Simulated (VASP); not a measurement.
# MnRuC4N4: single point with PBE

The system is MnRuC4N4.

```
Mn Ru C N
1.0
     5.88141    0.00000    0.00000
     0.00000    5.88141    0.00000
     0.00000    0.00000    5.88141
Mn Ru C N
1 1 4 4
Direct
  0.50000 0.50000 0.50000
  0.00000 0.00000 0.00000
  0.19067 0.19067 0.19067
  0.19067 0.80933 0.80933
  0.80933 0.19067 0.80933
  0.80933 0.80933 0.19067
  0.30684 0.30684 0.30684
  0.30684 0.69316 0.69316
  0.69316 0.30684 0.69316
  0.69316 0.69316 0.30684
```

```yaml
Program: VASP 6.6.1
Task: single point
Functional: PBE
Potentials_or_basis: VASP PAW PBE potentials, release 64 (Mn_pv, Ru_pv, C, N)
Cutoff: 520 eV
k_mesh: 4 × 4 × 4
Occupations: gaussian, width 0.1 eV
Spin: collinear spin, ferromagnetic start
Starting_moments: "[4.0, 1.0, 0.0, 0.0, 0.0, 0.0, 0.0, 0.0, 0.0, 0.0] μB"
Dipole_correction: no
Further_INCAR_settings: ALGO = Normal; EDIFF = 1e-07; NBANDS = 46
```

| Item | Value |
| --- | --- |
| Pressure | 0.3 GPa |
| Largest force | 0.357 eV/Å |
| Band gap on the k mesh | zero (filled and empty bands overlap) |
| Net moment | 3.00 μB per cell |
| Site moments | Mn +3.91; Ru -0.64; C +0.04; N -0.08 μB |
| Valence electrons inside the program's atomic spheres | Mn 11.50; Ru 12.83; C 2.58; N 3.88 |

Forces on the atoms (eV/Å):
```
Mn   0.000  0.000  0.000
Ru   0.000  0.000  0.000
C   -0.206 -0.206 -0.206
C   -0.206  0.206  0.206
C    0.206 -0.206  0.206
C    0.206  0.206 -0.206
N    0.183  0.183  0.183
N    0.183 -0.183 -0.183
N   -0.183  0.183 -0.183
N   -0.183 -0.183  0.183
```

Levels at points of the mesh, in eV from the Fermi level:
Spin up:
```
           k point  band 29  band 30  band 31  band 32  band 33  band 34  band 35  band 36  band 37  band 38
(0.00, 0.00, 0.00)    -0.91    -0.91    -0.91    -0.86    -0.86     0.44     0.44     0.44     4.88     4.88
(0.50, 0.00, 0.00)    -1.72    -1.32    -1.02    -1.02    -0.41     0.69     0.87     0.87     4.31     4.31
(0.50, 0.50, 0.00)    -1.68    -1.33    -0.94    -0.94    -0.42     0.77     0.83     0.83     4.43     4.43
(0.50, 0.50, 0.50)    -0.83    -0.83    -0.83    -0.79    -0.79     0.57     0.57     0.57     4.78     4.78
```
Spin down:
```
           k point  band 27  band 28  band 29  band 30  band 31  band 32  band 33  band 34
(0.00, 0.00, 0.00)    -1.92    -1.92    -0.21    -0.21    -0.21     1.77     1.77     2.30
(0.50, 0.00, 0.00)    -1.85    -1.55    -0.32    -0.02    -0.02     1.50     1.92     2.36
(0.50, 0.50, 0.00)    -1.81    -1.56    -0.22     0.09     0.09     1.47     1.94     2.30
(0.50, 0.50, 0.50)    -1.89    -1.89     0.01     0.01     0.01     1.80     1.80     2.33
```

Run time: 4 min on 1 thread of Intel(R) Xeon(R) Platinum 8488C (Sapphire Rapids) (shared host), peak memory 0.49 GiB.

Caveat: a cell with one magnetic atom can't hold antiferromagnetic order, which such compounds often take. With open d or f shells a metallic result of PBE can be an artefact of self-interaction; +U or a hybrid may open a gap.
